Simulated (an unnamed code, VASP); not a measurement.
**Two plane-wave programs on PC2**

```xyz
6
Lattice="3.7473 0.0000 0.0000 0.0000 4.5758 0.0000 0.0000 0.0000 2.8442" Properties=species:S:1:pos:R:3 pbc="T T T"
P     0.0000    0.0000    0.0000
P     1.8736    2.2879    1.4221
C     0.5596    1.8610    0.0000
C     3.1877    2.7148    0.0000
C     2.4332    0.4269    1.4221
C     1.3141    4.1489    1.4221
```

Change from the starting cell: species swapped into the P2Ru type (Pnnm, No. 58).

Alike in both runs: functional PBE; k mesh 10 × 8 × 14; occupations gaussian, width 0.1 eV; no spin polarisation.

The unnamed code relaxed the structure, and its values are those at the end. VASP's run is a single point on that final structure, the one shown.

|  | VASP | unnamed code |
| --- | --- | --- |
| version | VASP 6.6.1 | unnamed code |
| potentials or method | VASP PAW PBE potentials, release 64 (P, C) | scalar-relativistic, plane waves, PAW |
| plane-wave cutoff (eV) | 520 | 420 |
| valence electrons in the cell | 26 | 26 |

The unnamed code gave:

* gap on the k mesh at the Fermi level (eV): none
* pressure (GPa): 0.0
* rms of the force components (eV/Å): 0.003

**Question.** What did VASP give for the same quantities?

**Answer.** gap on the k mesh at the Fermi level (eV): none; pressure (GPa): -0.2; rms of the force components (eV/Å): 0.036.

A gap of «none» marks a metal or a gap that the smearing closes.

How long it took:

|  | unnamed code | VASP |
| --- | --- | --- |
| wall time | 52 s | not given |
| run on | 1 thread | 1 core |
| processor | Arm Neoverse V2 | Intel Xeon Platinum 8375C (Ice Lake) |
| launch command | `dft run input.yaml --threads 1 --pin off --max-ram 2560MiB --backend cpu --events-out ev --progress --plain --runs-dir out` | `mpirun -np 1 vasp_std > vasp.out` |

Each run was timed once on a shared host, so it is rough. The unnamed code's time covers its whole relaxation, of 4 steps. The unnamed code was a development build.
